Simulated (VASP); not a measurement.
Write the native input for VASP 6.6.1 that does the following.

```yaml
Task: single point
Functional: r2SCAN
Potentials_or_basis: VASP PAW PBE potentials, release 64 (In_d, Ga_d, N)
Cutoff: 660 eV
k_mesh: 6 × 6 × 3
Occupations: methfessel-paxton, width 0.0903 eV
Spin: no spin polarisation
Dipole_correction: no
Further_INCAR_settings: ALGO = Normal; EDIFF = 1e-06; NBANDS = 26
```

The system is InGaN2.

```
In Ga N
1.0
     3.37647    0.00000    0.00000
    -1.68824    2.92411    0.00000
     0.00000    0.00000    5.51435
In Ga N
1 1 2
Direct
  0.00000 0.00000 0.99840
  0.66667 0.33333 0.49536
  0.66667 0.33333 0.14562
  0.00000 0.00000 0.60222
```

The input as run:

POSCAR

```
InGaN2
1.0
    3.3764735077      0.0000000000      0.0000000000
   -1.6882367489      2.9241118283      0.0000000000
    0.0000000000      0.0000000000      5.5143527297
In Ga N
1 1 2
Direct
    0.0000000000      0.0000000000      0.9984020000
    0.6666666667      0.3333333333      0.4953560000
    0.6666666667      0.3333333333      0.1456170000
    0.0000000000      0.0000000000      0.6022240000
```

INCAR.step1

```
  PREC = Accurate
  ENCUT = 660
  ISMEAR = 1
  SIGMA = 0.0903
  LREAL = F
  LASPH = T
  NELM = 120
  NBANDS = 26
  GGA = PE
  ALGO = Normal
  EDIFF = 1E-5
  LWAVE = T
  LCHARG = F
  GGA_COMPAT = F
```

INCAR.step2

```
  PREC = Accurate
  ENCUT = 660
  EDIFF = 1E-6
  ISMEAR = 1
  SIGMA = 0.0903
  LREAL = F
  LASPH = T
  NELM = 120
  ALGO = Normal
  ISIF = 2
  LWAVE = F
  LCHARG = F
  METAGGA = R2SCAN
  LMIXTAU = T
  NBANDS = 26
  ISTART = 1
  GGA_COMPAT = F
```

KPOINTS

```
regular mesh
0
Gamma
  6 6 3
```

Potentials or basis: VASP PAW PBE potentials, release 64 (In_d, Ga_d, N).

Run with:

```console
$ cat potpaw_PBE.64/In_d/POTCAR potpaw_PBE.64/Ga_d/POTCAR potpaw_PBE.64/N/POTCAR > POTCAR
$ cp INCAR.step1 INCAR
$ mpirun -np 1 vasp_std > vasp.out
$ cp INCAR.step2 INCAR
$ mpirun -np 1 vasp_std > vasp.out
```

Results of the run:

```
Pressure               : -1.2 GPa
Largest force          : 0.028 eV/Å
Band gap on the k mesh : 0.64 eV
```

Caveat: semilocal functionals underestimate gaps, and a narrow one can read as zero; the PAW data sets were made with another functional, which shifts forces and pressure a little; spin-orbit coupling is left out, which moves the levels of the heavy elements.

Wall time 3.9 min on 1 thread of Intel Xeon 8259CL, on a shared host, peak memory 0.22 GiB.
